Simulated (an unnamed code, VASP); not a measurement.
# Al3BSb4: VASP beside the unnamed code

```
CELL_PARAMETERS angstrom
5.59301 0.00000 0.00000
0.00000 5.59301 0.00000
0.00000 0.00000 5.59301
ATOMIC_POSITIONS crystal
Al 0.50000 0.00000 0.00000
Al 0.00000 0.00000 0.50000
Al 0.00000 0.50000 0.00000
B 0.50000 0.50000 0.50000
Sb 0.25000 0.75000 0.25000
Sb 0.25000 0.25000 0.75000
Sb 0.75000 0.75000 0.75000
Sb 0.75000 0.25000 0.25000
```

Alike in both runs: task single point; functional PBE; k mesh 4 × 4 × 4; occupations gaussian, width 0.1 eV; no spin polarisation.

|  | VASP | unnamed code |
| --- | --- | --- |
| version | VASP 6.6.1 | unnamed code |
| potentials or method | VASP PAW PBE potentials, release 64 (Al, B, Sb), cutoff 500 eV | scalar-relativistic, plane waves, PAW |
| valence electrons in the cell | 32 | 72 |

|  | VASP | unnamed code | unnamed code less VASP |
| --- | --- | --- | --- |
| gap on the k mesh at the Fermi level (eV) | none | none | - |
| pressure (GPa) | 21.9 | 21.3 | -0.57 |

A gap of «none» marks a metal or a gap that the smearing closes. VASP's potentials hold 32 valence electrons a cell and the unnamed code's 72, so a difference there can come from the potentials and not from the codes.

Spin-orbit coupling is off throughout.

How long it took:

|  | VASP | unnamed code |
| --- | --- | --- |
| wall time | not given | 5.2 s |
| run on | 1 core | 1 thread |
| processor | Intel Xeon 6975P-C (Granite Rapids) | Intel Xeon Platinum 8488C (Sapphire Rapids) |
| launch command | `mpirun -np 1 vasp_std > vasp.out` | `dft run input.yaml --threads 1 --pin off --max-ram 2560MiB --backend cpu --events-out ev --progress --plain --runs-dir out` |

Each run was timed once on a shared host, so it is rough. A time includes anything else that the run computed. The unnamed code was a development build. These times show the scale of the cost.
